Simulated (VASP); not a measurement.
# HfTe2H in VASP: further runs, part 2 of 2

VASP 6.6.1. The steps go on from the part before.

**3. Single point, PBE+D3(BJ), collinear spin, ferromagnetic start**

INCAR

```
SYSTEM = HfTe2H
PREC = Accurate
ENCUT = 400
EDIFF = 1E-6
ISMEAR = 0
SIGMA = 0.05
LREAL = .FALSE.
LASPH = .TRUE.
NELM = 200
ALGO = Normal
ISIF = 2
LWAVE = .FALSE.
LCHARG = .TRUE.
ISPIN = 2
MAGMOM = 0 0 0 1
LORBIT = 11
LMAXMIX = 4
LDIPOL = .TRUE.
IDIPOL = 3
DIPOL = 0.5 0.5 0.332
GGA = PE
IVDW = 12
LELF = .TRUE.
LVHAR = .TRUE.
LVACPOTAV = .TRUE.
NBANDS = 24
GGA_COMPAT = .FALSE.
NELMDL = -8
```

KPOINTS

```
regular mesh
0
G
  9 9 1
  0 0 0
```

POSCAR

```
HfTe2H
1.0
    3.8655174098      0.0000000000      0.0000000000
   -1.9327587049      3.3476362757      0.0000000000
    0.0000000000      0.0000000000     20.7091257610
Hf Te H
1 2 1
Direct
    0.0000000000      0.0000000000      0.2827044921
    0.3333333333      0.6666666667      0.3722574217
    0.3333333333      0.6666666667      0.1931515626
    0.6666666667      1.3333333333      0.4784907811
```

Potentials or basis: VASP PAW PBE potentials, release 64 (Hf_pv, Te, H).

Command:

```bash
$ cat potpaw_PBE.64/Hf_pv/POTCAR potpaw_PBE.64/Te/POTCAR potpaw_PBE.64/H/POTCAR > POTCAR
$ mpirun -np 1 vasp_std > vasp.out
```

OUTCAR:

```text
SYSTEM = HfTe2H
   PREC = Accurate
   ENCUT = 400
   EDIFF = 1E-6
   ISMEAR = 0
   LREAL = .FALSE.
   LASPH = .TRUE.
   NELM = 200
   ISIF = 2
   ISPIN = 2
   LORBIT = 11
   GGA = PE
   IVDW = 12
   NELMDL = -8
 IVDW          = 12

 ion  position               nearest neighbor table
   1  0.000  0.000  0.283-   3 2.90   3 2.90   3 2.90   2 2.90   2 2.90   2 2.90
   2  0.333  0.667  0.372-   1 2.90   1 2.90   1 2.90
   3  0.333  0.667  0.193-   1 2.90   1 2.90   1 2.90
   4  0.667  0.333  0.478-

  LATTYP: Found a hexagonal cell.
 ALAT       =     3.8655174098
 C/A-ratio  =     5.3574007217

  Lattice vectors:

 A1 = (   3.8655174098,   0.0000000000,   0.0000000000)
 A2 = (  -1.9327587049,   3.3476362757,   0.0000000000)
 A3 = (   0.0000000000,   0.0000000000,  20.7091257610)

Analysis of symmetry for initial positions (statically):
=====================================================================
[... 821 lines left out ...]
 Edisp (eV)   -0.99830

 E8    (eV) :    -0.4908

  FORCE on cell =-STRESS in cart. coord.  units (eV):
  Direction    XX          YY          ZZ          XY          YZ          ZX
  --------------------------------------------------------------------------------------
  -------------------------------------------------------------------------------------
  Total      -0.34381    -0.34381    -0.53318    -0.00000     0.00000     0.00000
  in kB      -2.05553    -2.05553    -3.18771    -0.00000     0.00000     0.00000
  external pressure =       -2.43 kB  Pullay stress =        0.00 kB

 VOLUME and BASIS-vectors are now :
 -----------------------------------------------------------------------------
  energy-cutoff  :      400.00
  volume of cell :      267.98
      direct lattice vectors                 reciprocal lattice vectors
     3.865517410  0.000000000  0.000000000     0.258697580  0.149359118  0.000000000
    -1.932758705  3.347636276  0.000000000     0.000000000  0.298718235  0.000000000
     0.000000000  0.000000000 20.709125761     0.000000000  0.000000000  0.048287891

 POSITION                                       TOTAL-FORCE (eV/Angst)
 -----------------------------------------------------------------------------------
      0.00000      0.00000      5.85456        -0.000000      0.000000      0.026986
     -0.00000      2.23176      7.70913        -0.000000      0.000000      0.086204
     -0.00000      2.23176      4.00000         0.000000     -0.000000      0.027176
      1.93276      1.11588      9.90913         0.000000      0.000000     -0.140366
 -----------------------------------------------------------------------------------
    total drift:                                0.000000     -0.000000      0.000203

  FREE ENERGIE OF THE ION-ELECTRON SYSTEM (eV)
  ---------------------------------------------------
  free  energy   TOTEN  =       -20.4376572972 eV

  energy  without entropy=      -20.4376547319  energy(sigma->0) =      -20.43765601

 vacuum level on the upper side and lower side of the slab         3.717         3.493

 total charge

# of ion       s       p       d       tot
------------------------------------------
    1        0.295   6.377   1.489   8.161
    2        1.376   2.027   0.035   3.438
    3        1.373   2.043   0.033   3.449
    4        0.380   0.001   0.000   0.381
--------------------------------------------------
tot          3.424  10.449   1.557  15.430

 magnetization (x)

# of ion       s       p       d       tot
------------------------------------------
    1        0.002   0.007   0.041   0.050
    2        0.009   0.001   0.003   0.012
    3        0.000   0.015   0.001   0.016
    4        0.354   0.000   0.000   0.354
--------------------------------------------------
tot          0.364   0.022   0.045   0.431
```

OSZICAR:

```text
N       E                     dE             d eps       ncg     rms          rms(c)
DAV:   1     0.769437880483E+02    0.76944E+02   -0.83004E+03  1344   0.574E+02
DAV:   2    -0.131445654174E+02   -0.90088E+02   -0.86669E+02  1504   0.129E+02
DAV:   3    -0.201557088837E+02   -0.70111E+01   -0.69469E+01  1592   0.316E+01
[... 35 lines left out ...]
DAV:  39    -0.194393494297E+02   -0.15567E-04   -0.14568E-06  1224   0.321E-03    0.390E-03
DAV:  40    -0.194393539647E+02   -0.45350E-05   -0.26240E-07  1160   0.181E-03    0.199E-03
DAV:  41    -0.194393560299E+02   -0.20652E-05   -0.10511E-07  1160   0.121E-03    0.115E-03
DAV:  42    -0.194393575396E+02   -0.15097E-05   -0.58465E-08  1080   0.700E-04    0.121E-03
DAV:  43    -0.194393580904E+02   -0.55084E-06   -0.12405E-08  1072   0.407E-04
   1 F= -.20437657E+02 E0= -.20437656E+02  d E =-.256526E-05  mag=     1.0000
```

stdout:

```text
POSCAR found type information on POSCAR HfTeH
 POSCAR found :  3 types and       4 ions
 scaLAPACK will be used
 LDA part: xc-table for (Slater+PW92), standard interpolation
 POSCAR, INCAR and KPOINTS ok, starting setup
 FFT: planning ... GRIDC
 FFT: planning ... GRID_SOFT
 FFT: planning ... GRID
 WAVECAR not read
 entering main loop
 -----------------------------------------------------------------------------
|                                                                             |
|           W    W    AA    RRRRR   N    N  II  N    N   GGGG   !!!           |
|           W    W   A  A   R    R  NN   N  II  NN   N  G    G  !!!           |
|           W    W  A    A  R    R  N N  N  II  N N  N  G       !!!           |
|           W WW W  AAAAAA  RRRRR   N  N N  II  N  N N  G  GGG   !            |
|           WW  WW  A    A  R   R   N   NN  II  N   NN  G    G                |
|           W    W  A    A  R    R  N    N  II  N    N   GGGG   !!!           |
|                                                                             |
|     Did not find any points to average over, which means that no vacuum     |
|     field-free region was found. Please increase the size of  your cell     |
|     in the dimension of the dipole correction to obtain accurate            |
|     workfunction values.                                                    |
|                                                                             |
 -----------------------------------------------------------------------------
```

It took 7.2 min on 1 thread of Intel Xeon 6975P-C, shared host; peak memory 0.46 GiB.

What came out:

- Free energy: -20.4377 eV
- Largest force: 0.140 eV/Å
- Band gap on the k mesh: 0.25 eV, indirect (least direct gap 0.67 eV)
- Net moment: 1.00 μB per cell
- Site moments: Hf +0.05; Te +0.01, +0.02; H +0.35 μB
- Valence electrons inside the program's atomic spheres: Hf 8.16; Te 3.44, 3.45; H 0.38
- Dispersion energy per atom: -0.250 eV

Forces on the atoms (eV/Å):
```
Hf   0.000  0.000  0.027
Te   0.000  0.000  0.086
Te   0.000  0.000  0.027
H    0.000  0.000 -0.140
```

Levels at points of the mesh, in eV from the valence-band top:
Spin up:
```
           k point  band 10  band 11  band 12  band 13  band 14  band 15
(0.00, 0.00, 0.00)    -0.26    -0.02    -0.02     1.56     3.34     3.34
```
Spin down:
| k point | band 9 | band 10 | band 11 | band 12 | band 13 | band 14 |
| --- | --- | --- | --- | --- | --- | --- |
| (0.00, 0.00, 0.00) | -0.90 | 0.00 | 0.00 | 1.12 | 2.55 | 3.36 |

Caveat: spin-orbit coupling is left out, which moves the levels of the heavy elements.

**4. Single point, PBE+D3(BJ), collinear spin, ferromagnetic start**

INCAR

```
SYSTEM = HfTe2H
PREC = Accurate ; ENCUT = 400
EDIFF = 1E-6 ; ISMEAR = 0
SIGMA = 0.05 ; LREAL = .False.
LASPH = .True. ; NELM = 200
ALGO = Normal ; ISIF = 2
LWAVE = .False. ; LCHARG = .True.
ISPIN = 2 ; MAGMOM = 0 0 0 1
LORBIT = 11 ; LMAXMIX = 4
LDIPOL = .True. ; IDIPOL = 3
DIPOL = 0.5 0.5 0.332 ; GGA = PE
IVDW = 12 ; LELF = .True.
LVHAR = .True. ; LVACPOTAV = .True.
NBANDS = 24 ; GGA_COMPAT = .False.
NELMDL = -8
```

KPOINTS

```
regular mesh
0
Gamma
  9 9 1
  0 0 0
```

Edit POSCAR of step 3 so:

```diff
@@ -11,2 +11,2 @@
     0.3333333333      0.6666666667      0.1931515626
-    0.6666666667      1.3333333333      0.4784907811
+    1.0000000000      1.0000000000      0.4784907811
```

Command:

```bash
$ cat potpaw_PBE.64/Hf_pv/POTCAR potpaw_PBE.64/Te/POTCAR potpaw_PBE.64/H/POTCAR > POTCAR
$ mpirun -np 1 vasp_std > vasp.out
```

It took 5.6 min on 1 thread of Intel Xeon 6975P-C, shared host; peak memory 0.46 GiB.

The run converged. Its results:

* Free energy: -20.4087 eV
* Largest force: 0.056 eV/Å
* Band gap on the k mesh: 0.24 eV, indirect (least direct gap 0.66 eV)
* Net moment: 1.00 μB per cell
* Site moments: Hf +0.04; Te +0.02, +0.01; H +0.36 μB
* Valence electrons inside the program's atomic spheres: Hf 8.16; Te 3.44, 3.45; H 0.38
* Dispersion energy per atom: -0.250 eV

Forces on the atoms (eV/Å):
```
Hf   0.000  0.000 -0.030
Te   0.000  0.000  0.048
Te   0.000  0.000  0.037
H    0.000  0.000 -0.056
```

Levels at points of the mesh, in eV from the valence-band top:
Spin up:
```csv
k point,band 8,band 9,band 10,band 11,band 12,band 13,band 14,band 15,band 16,band 17
"(0.00, 0.00, 0.00)",-0.93,-0.93,-0.23,-0.02,-0.02,1.53,3.34,3.34,3.50,3.50
```
Spin down:
```tsv
k point	band 8	band 9	band 10	band 11	band 12	band 13	band 14	band 15
(0.00, 0.00, 0.00)	-0.90	-0.90	0.00	0.00	1.18	2.64	3.36	3.36
```

Caveat: spin-orbit coupling is left out, which moves the levels of the heavy elements.

**5. Single point, PBE+D3(BJ), collinear spin, ferromagnetic start**

INCAR

```
PREC = Accurate
ENCUT = 400
EDIFF = 1E-6
ISMEAR = 0
SIGMA = 0.05
LREAL = False
LASPH = True
NELM = 200
ALGO = Normal
ISIF = 2
LWAVE = False
LCHARG = False
ISPIN = 2
MAGMOM = 0 0 0 1
LORBIT = 11
LMAXMIX = 4
LDIPOL = True
IDIPOL = 3
DIPOL = 0.5 0.5 0.332
GGA = PE
IVDW = 12
NBANDS = 24
GGA_COMPAT = False
NELMDL = -8
```

KPOINTS

```
regular mesh
0
Gamma
  9 9 1
```

Edit POSCAR of step 4 so:

```diff
@@ -11,2 +11,2 @@
     0.3333333333      0.6666666667      0.1931515626
-    1.0000000000      1.0000000000      0.4784907811
+    0.3333333333      0.6666666667      0.4784907811
```

Potentials or basis: VASP PAW PBE potentials, release 64 (Hf_pv, Te, H).

Command:

```bash
$ cat potpaw_PBE.64/Hf_pv/POTCAR potpaw_PBE.64/Te/POTCAR potpaw_PBE.64/H/POTCAR > POTCAR
$ mpirun -np 1 vasp_std > vasp.out
```

OUTCAR:

```text
PREC = Accurate
   ENCUT = 400
   EDIFF = 1E-6
   ISMEAR = 0
   LREAL = False
   LASPH = True
   NELM = 200
   ISIF = 2
   ISPIN = 2
   LORBIT = 11
   GGA = PE
   IVDW = 12
   NELMDL = -8
 IVDW          = 12

 ion  position               nearest neighbor table
   1  0.000  0.000  0.283-   3 2.90   3 2.90   3 2.90   2 2.90   2 2.90   2 2.90
   2  0.333  0.667  0.372-   4 2.20   1 2.90   1 2.90   1 2.90
   3  0.333  0.667  0.193-   1 2.90   1 2.90   1 2.90
   4  0.333  0.667  0.478-   2 2.20

  LATTYP: Found a hexagonal cell.
 ALAT       =     3.8655174098
 C/A-ratio  =     5.3574007217

  Lattice vectors:

 A1 = (   3.8655174098,   0.0000000000,   0.0000000000)
 A2 = (  -1.9327587049,   3.3476362757,   0.0000000000)
 A3 = (   0.0000000000,   0.0000000000,  20.7091257610)

Analysis of symmetry for initial positions (statically):
=====================================================================
 Subroutine PRICEL returns:
[... 825 lines left out ...]

  FORCE on cell =-STRESS in cart. coord.  units (eV):
  Direction    XX          YY          ZZ          XY          YZ          ZX
  --------------------------------------------------------------------------------------
  -------------------------------------------------------------------------------------
  Total      -0.07525    -0.07525    -6.01769     0.00000     0.00000     0.00000
  in kB      -0.44986    -0.44986   -35.97764     0.00000     0.00000     0.00000
  external pressure =      -12.29 kB  Pullay stress =        0.00 kB

 VOLUME and BASIS-vectors are now :
 -----------------------------------------------------------------------------
  energy-cutoff  :      400.00
  volume of cell :      267.98
      direct lattice vectors                 reciprocal lattice vectors
     3.865517410  0.000000000  0.000000000     0.258697580  0.149359118  0.000000000
    -1.932758705  3.347636276  0.000000000     0.000000000  0.298718235  0.000000000
     0.000000000  0.000000000 20.709125761     0.000000000  0.000000000  0.048287891

 POSITION                                       TOTAL-FORCE (eV/Angst)
 -----------------------------------------------------------------------------------
      0.00000      0.00000      5.85456         0.000000     -0.000000      0.400131
     -0.00000      2.23176      7.70913         0.000000     -0.000000      0.924797
     -0.00000      2.23176      4.00000        -0.000000      0.000000      0.388137
     -0.00000      2.23176      9.90913        -0.000000     -0.000000     -1.713065
 -----------------------------------------------------------------------------------
    total drift:                                0.000000     -0.000000      0.000024

  FREE ENERGIE OF THE ION-ELECTRON SYSTEM (eV)
  ---------------------------------------------------
  free  energy   TOTEN  =       -20.8072137326 eV

  energy  without entropy=      -20.8055082833  energy(sigma->0) =      -20.80636101

 vacuum level on the upper side and lower side of the slab         3.494         3.658

 total charge

# of ion       s       p       d       tot
------------------------------------------
    1        0.285   6.349   1.537   8.171
    2        1.360   1.984   0.047   3.390
    3        1.375   2.020   0.035   3.431
    4        0.399   0.003   0.000   0.402
--------------------------------------------------
tot          3.419  10.356   1.620  15.395

 magnetization (x)

# of ion       s       p       d       tot
------------------------------------------
    1        0.004   0.016   0.162   0.182
    2        0.007   0.002   0.006   0.015
    3        0.001   0.054   0.003   0.058
    4        0.082  -0.000   0.000   0.082
--------------------------------------------------
tot          0.093   0.073   0.171   0.336
```

Wall time 6.6 min (1 thread of Intel Xeon 6975P-C, shared host); peak memory 0.46 GiB.

What came out:

| Item | Value |
| --- | --- |
| Free energy | -20.8072 eV |
| Largest force | 1.713 eV/Å |
| Net moment | 0.65 μB per cell |
| Site moments | Hf +0.18; Te +0.01, +0.06; H +0.08 μB |
| Valence electrons inside the program's atomic spheres | Hf 8.17; Te 3.39, 3.43; H 0.40 |
| Dispersion energy per atom | -0.246 eV |

Forces in eV/Å, atoms in the order of the input:
```
Hf   0.000  0.000  0.400
Te   0.000  0.000  0.925
Te   0.000  0.000  0.388
H    0.000  0.000 -1.713
```

Caveat: spin-orbit coupling is left out, which moves the levels of the heavy elements.
